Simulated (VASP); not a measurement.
Input of a VASP 6.6.1 run:

INCAR

```
  PREC = Accurate
  ENCUT = 700
  EDIFF = 1E-7
  ISMEAR = 0
  SIGMA = 0.02
  LREAL = False
  LASPH = True
  NELM = 80
  ALGO = Normal
  ISIF = 2
  LWAVE = False
  LCHARG = False
  GGA = PS
```

File KPOINTS:

```
regular mesh
0
Gamma
  6 6 4
```

Contents of POSCAR:

```
MgF2
1.0
    5.4221200000     -1.9307600000      0.3880100000
    5.4221200000      1.9307600000      0.3880100000
   -4.0151300000      0.0000000000      4.9024100000
Mg F
2 4
Direct
    0.8887300000      0.8887300000      0.1398800000
    0.1112700000      0.1112700000      0.8601200000
    0.6627400000      0.6627400000      0.9102600000
    0.0000000000      0.0000000000      0.5000000000
    0.3372600000      0.3372600000      0.0897400000
    0.0000000000      0.0000000000      1.0000000000
```

Potentials or basis: VASP PAW PBE potentials, release 64 (Mg, F).

Command:

```console
$ cat potpaw_PBE.64/Mg/POTCAR potpaw_PBE.64/F/POTCAR > POTCAR
$ mpirun -np 1 vasp_std > vasp.out
```

(1) Predict the pressure.

(2) Estimate the band gap on the k mesh.

Results:

(1) 0.0 GPa.

(2) 6.55 eV (least direct gap 6.62 eV).

Caveat: the PAW data sets were made with another functional, which shifts forces and pressure a little.

Timing: the PBEsol single point behind this (6 atoms in its input) took 3.6 min of wall time on one MPI rank of Intel Xeon Platinum 8259CL (Skylake/Cascade Lake). The host was shared, so the time is rough.
